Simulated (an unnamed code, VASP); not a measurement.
**Two plane-wave programs on Ta2N**

File INCAR:

```
SYSTEM = Ta2N
  PREC = Accurate
  ENCUT = 520
  EDIFF = 1E-6
  ISMEAR = 0
  SIGMA = 0.15
  LREAL = .FALSE.
  LASPH = .TRUE.
  NELM = 60
  ALGO = Normal
  ISIF = 2
  LWAVE = .FALSE.
  LCHARG = .FALSE.
  NBANDS = 20
```

The input KPOINTS:

```
regular mesh
0
G
  18 18 10
  0 0 0
```

The input POSCAR:

```
Ta2N
1.0
    2.9253438958      0.0000000000      0.0000000000
   -1.4626719479      2.5334221285      0.0000000000
    0.0000000000      0.0000000000      4.8247696873
Ta N
2 1
Direct
    0.6666666667      0.3333333333      0.7466885012
    0.3333333333      0.6666666667      0.2533114988
    0.0000000000      0.0000000000      0.0000000000
```

Input for the unnamed code:

```yaml
crystal:
  lattice:
    - [2.9253438958, 0.0, 0.0]
    - [-1.4626719479, 2.5334221285, 0.0]
    - [0.0, 0.0, 4.8247696873]
  atoms:
    - { symbol: Ta, position: [0.6666666667, 0.3333333333, 0.7466885012] }
    - { symbol: Ta, position: [0.3333333333, 0.6666666667, 0.2533114988] }
    - { symbol: "N", position: [0.0, 0.0, 0.0] }
basis:
  ecutwfc: 520.0
kpoints:
  mp_grid: { grid: [18, 18, 10] }
hamiltonian:
  xc: lda
  pseudopotentials: { kind: paw, paw: { folder: soft_1 } }
scf:
  occupations: { method: gaussian, width: 0.15 }
output:
  forces: true
  stress: true
  eigenvalues: true
```

Alike in both runs: task single point; functional LDA; k mesh 18 × 18 × 10; occupations gaussian, width 0.15 eV; no spin polarisation.

```csv
,VASP,unnamed code
version,VASP 6.6.1,unnamed code
potentials or method,"VASP PAW LDA potentials, release 64 (Ta_pv, N)","scalar-relativistic, plane waves, PAW"
plane-wave cutoff (eV),520,520
valence electrons in the cell,27,31
```

|  | VASP | unnamed code | unnamed code less VASP |
| --- | --- | --- | --- |
| gap on the k mesh at the Fermi level (eV) | none | none | - |
| rms of the force components (eV/Å) | 0.603 | 0.570 | -0.0328 |

The unnamed code warns that its potentials were made for another functional, while VASP's fit it. LDA's correlation is that of Perdew and Zunger in VASP and of Perdew and Wang (1992) in the unnamed code. Atom by atom the forces differ by 0.033 eV/Å (rms over components). A gap of «none» marks a metal or a gap that the smearing closes. VASP's potentials hold 27 valence electrons a cell and the unnamed code's 31, so a difference there can come from the potentials and not from the codes.

Neither program's run includes spin-orbit coupling.

Time and hardware:

|  | unnamed code | VASP |
| --- | --- | --- |
| wall time | 16 s | not given |
| run on | 2 threads | 1 core |
| processor | Arm Neoverse N1 | Intel Xeon Platinum 8259CL (Skylake/Cascade Lake) |
| launch command | `dft run input.yaml --threads 2 --pin off --max-ram 4096MiB --backend cpu --events-out ev --progress --plain --runs-dir out` | `mpirun -np 1 vasp_std > vasp.out` |

Each time is that of a single run on a shared host, so it is rough. A time includes anything else that the run computed. The unnamed code was a development build.
